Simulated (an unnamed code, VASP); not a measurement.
# One calculation of MgF, two programs

```
Mg F
1.0
     0.00000    2.52972    2.52972
     2.52972    0.00000    2.52972
     2.52972    2.52972    0.00000
Mg F
1 1
Direct
  0.00000 0.00000 0.00000
  0.75000 0.75000 0.75000
```

Alike in both runs: functional PBE; k mesh 18 × 18 × 18; occupations gaussian, width 0.1 eV; no spin polarisation.

The unnamed code relaxed the structure, and its values are those at the end. VASP's run is a single point on that final structure, the one shown.

```csv
,VASP,unnamed code
version,VASP 6.6.1,unnamed code
potentials or method,"VASP PAW PBE potentials, release 64 (Mg, F)","scalar-relativistic, plane waves, PAW"
plane-wave cutoff (eV),520,420
valence electrons in the cell,9,17
```

|  | VASP | unnamed code | unnamed code less VASP |
| --- | --- | --- | --- |
| gap on the k mesh at the Fermi level (eV) | none | none | - |
| pressure (GPa) | -0.5 | 0.0 | +0.47 |

A gap of «none» marks a metal or a gap that the smearing closes. VASP's potentials hold 9 valence electrons a cell and the unnamed code's 17, so a difference there can come from the potentials and not from the codes.

Time and hardware:

|  | unnamed code | VASP |
| --- | --- | --- |
| wall time | 30 s | not given |
| run on | 1 thread | 1 core |
| processor | Arm Neoverse V2 | Intel Xeon Platinum 8488C (Sapphire Rapids) |
| launch command | `dft run input.yaml --threads 1 --pin off --max-ram 2560MiB --backend cpu --events-out ev --progress --plain --runs-dir out` | `mpirun -np 1 vasp_std > vasp.out` |

Each run was timed once on a host shared with other jobs, which can slow it. The unnamed code's time covers its whole relaxation, of 4 steps. The unnamed code was a development build. These times show the scale of the cost.
